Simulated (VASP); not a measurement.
Input of a VASP 6.6.1 run:

The input INCAR:

```
SYSTEM = La8ZnGa6O24
PREC = Accurate
ENCUT = 520
EDIFF = 1E-6
ISMEAR = -1
SIGMA = 0.05
LREAL = Auto
LASPH = .True.
NELM = 150
ALGO = Normal
ISIF = 2
LWAVE = .False.
LCHARG = .False.
ISPIN = 2
MAGMOM = 0 0 0 0 0 0 0 0 0.364 0 0 0 0 0 0 0.364 0.364 0 0 0 0 0 0 0.364 0.364 0 0 0.364 0.364 0 0 0.364 0.364 0.364 0.364 0 0 0 0
LORBIT = 11
LMAXMIX = 6
GGA = PS
NBANDS = 190
ISYM = 0
```

Contents of KPOINTS:

```
Automatic mesh
0
Gamma
  1 1 1
  0.25 0.25 0.25
```

Contents of POSCAR:

```
La8ZnGa6O24
1.0
    7.7293080000      0.0000000000      0.0000000000
    0.0000000000      7.7293080000      0.0000000000
    0.0000000000      0.0000000000      7.7293080000
La Zn Ga O
8 1 6 24
Direct
    0.0266070000      0.0090360000      0.9830550000
    0.0199070000      0.0049090000      0.4930130000
    0.9875700000      0.4960410000      0.0055050000
    0.0002000000      0.4901750000      0.5237430000
    0.5003030000      0.0101720000      0.9756820000
    0.5127030000      0.0044370000      0.4939030000
    0.4805190000      0.4955490000      0.0063390000
    0.4739200000      0.4915530000      0.5162110000
    0.2501990000      0.2502350000      0.2496670000
    0.2501560000      0.7502140000      0.2496490000
    0.2501930000      0.7502710000      0.7496780000
    0.7502070000      0.2502090000      0.2496870000
    0.7501360000      0.2502490000      0.7496830000
    0.7502210000      0.7502230000      0.2497350000
    0.7502100000      0.7502710000      0.7496210000
    0.2713670000      0.2286730000      0.0113300000
    0.2291090000      0.2717830000      0.4880420000
    0.2851260000      0.7800120000      0.0014150000
    0.2153210000      0.7204210000      0.4979140000
    0.7273450000      0.2920320000      0.0019290000
    0.7729740000      0.2084380000      0.4974760000
    0.7165170000      0.7048520000      0.9990710000
    0.7839040000      0.7956850000      0.5002850000
    0.9946830000      0.2036090000      0.2280140000
    0.9902300000      0.2823220000      0.7704720000
    0.9997400000      0.7958260000      0.2149110000
    0.9984120000      0.7129020000      0.7815760000
    0.5057340000      0.2969010000      0.2714080000
    0.5100390000      0.2181610000      0.7289710000
    0.5006330000      0.7046010000      0.2842740000
    0.5019690000      0.7875750000      0.7177770000
    0.2874680000      0.9956220000      0.2824660000
    0.2228800000      0.9921250000      0.7306200000
    0.2128630000      0.5048150000      0.2169480000
    0.2774360000      0.5083480000      0.7686200000
    0.6972870000      0.9995050000      0.2169500000
    0.7810580000      0.9979860000      0.7943710000
    0.8030180000      0.5009250000      0.2825220000
    0.7192720000      0.5025390000      0.7050510000
```

Potentials or basis: VASP PAW PBE potentials, release 64 (La, Zn, Ga_d, O).

Run with:

```sh
$ cat potpaw_PBE.64/La/POTCAR potpaw_PBE.64/Zn/POTCAR potpaw_PBE.64/Ga_d/POTCAR potpaw_PBE.64/O/POTCAR > POTCAR
$ mpirun -np 1 vasp_std > vasp.out
```

Task: What does it give for the band gap on the k mesh?

Result: 0.03 eV.

Task: Estimate the pressure.

Result: 2.5 GPa.

Task: Predict the largest force.

Result: 0.209 eV/Å.

Task: Predict the net moment.

Result: -0.11 μB per cell.

Stress tensor (GPa, compression positive):
```
 2.84  0.07  0.66
 0.07  2.59 -0.01
 0.66 -0.01  2.00
```

Caveat: semilocal functionals underestimate gaps, and a narrow one can read as zero; the PAW data sets were made with another functional, which shifts forces and pressure a little; spin-orbit coupling is left out, which moves the levels of the heavy elements.

The PBEsol single point behind this (39 atoms in its input) took 32 min of wall time on one MPI rank of Intel Xeon 6975P-C (Granite Rapids). The host was shared with other jobs.
